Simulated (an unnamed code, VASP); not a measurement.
# Ru: VASP beside the unnamed code

The input INCAR:

```
ALGO     = Normal         # electronic algorithm
EDIFF    = 1E-6           # SCF threshold, eV
ENCUT    = 560            # plane-wave cutoff, eV
GGA      = CA             # functional
GGA_COMPAT= False        
ISIF     = 2              # what is computed and relaxed
ISMEAR   = -1             # smearing method
LASPH    = True           # aspherical terms in the spheres
LCHARG   = False          # write CHGCAR
LREAL    = False          # projectors in reciprocal space
LWAVE    = False          # write WAVECAR
NBANDS   = 23             # bands
NELM     = 120            # most SCF steps
PREC     = Accurate       # precision mode
SIGMA    = 0.1            # smearing width, eV
```

KPOINTS

```
k-points
0
Gamma
  22 22 12
```

Contents of POSCAR:

```
Ru
1.0
    2.6775346364      0.0000000000      0.0000000000
   -1.3387673182      2.3188130146      0.0000000000
    0.0000000000      0.0000000000      4.2181251212
Ru
2
Direct
    0.3333333333      0.6666666667      0.2500000000
    0.6666666667      0.3333333333      0.7500000000
```

Input for the unnamed code:

```yaml
crystal:
  lattice:
    - [2.6775346364, 0.0, 0.0]
    - [-1.3387673182, 2.3188130146, 0.0]
    - [0.0, 0.0, 4.2181251212]
  atoms:
    - { symbol: Ru, position: [0.3333333333, 0.6666666667, 0.25] }
    - { symbol: Ru, position: [0.6666666667, 0.3333333333, 0.75] }
hamiltonian:
  xc: lda
  pseudopotentials:
    kind: paw
    paw:
      Ru: "pseudopotentials/Ru.paw"
basis:
  ecutwfc: 420
  fft_grid_basis: typed
kpoints:
  mp_grid: { grid: [22, 22, 12], shift: [0, 0, 0] }
magnetization:
  spin_polarized: false
scf:
  occupations: { method: fermi_dirac, width: 0.1 }
  lower_state_search: "off"
output:
  stress: true
```

Alike in both runs: task single point; functional LDA; k mesh 22 × 22 × 12; occupations fermi-dirac, width 0.1 eV; no spin polarisation.

|  | VASP | unnamed code |
| --- | --- | --- |
| version | VASP 6.6.1 | unnamed code |
| potentials or method | VASP PAW LDA potentials, release 64 (Ru_sv) | plane waves (420 eV) with PAW, scalar-relativistic |
| plane-wave cutoff (eV) | 560 | 420 |
| valence electrons in the cell | 32 | 32 |

The unnamed code gave:

| Property | Result |
| --- | --- |
| pressure (GPa) | 0.0 |
| traceless stress, the component that is largest in VASP (GPa) | 0.64 |

Task: What did VASP give for the same quantities?

Result: Pressure (GPa): 0.5; traceless stress, the component that is largest in VASP (GPa): 0.65.

The unnamed code warns that its potentials were made for another functional, while VASP's fit it. LDA's correlation is that of Perdew and Zunger in VASP and of Perdew and Wang (1992) in the unnamed code.

Run times:

|  | VASP | unnamed code |
| --- | --- | --- |
| wall time | not given | 4.3 s |
| run on | 1 core | 2 threads |
| processor | Intel Xeon 6975P-C (Granite Rapids) | Arm Neoverse V2 |
| launch command | `mpirun -np 1 vasp_std > vasp.out` | `dft run input.yaml --threads 2 --pin off --max-ram 5120MiB --backend cpu --events-out ev --progress --plain --runs-dir out` |

Each time is that of a single run on a shared host, so it is rough. A time includes anything else that the run computed. The unnamed code was a development build. These times show the scale of the cost.
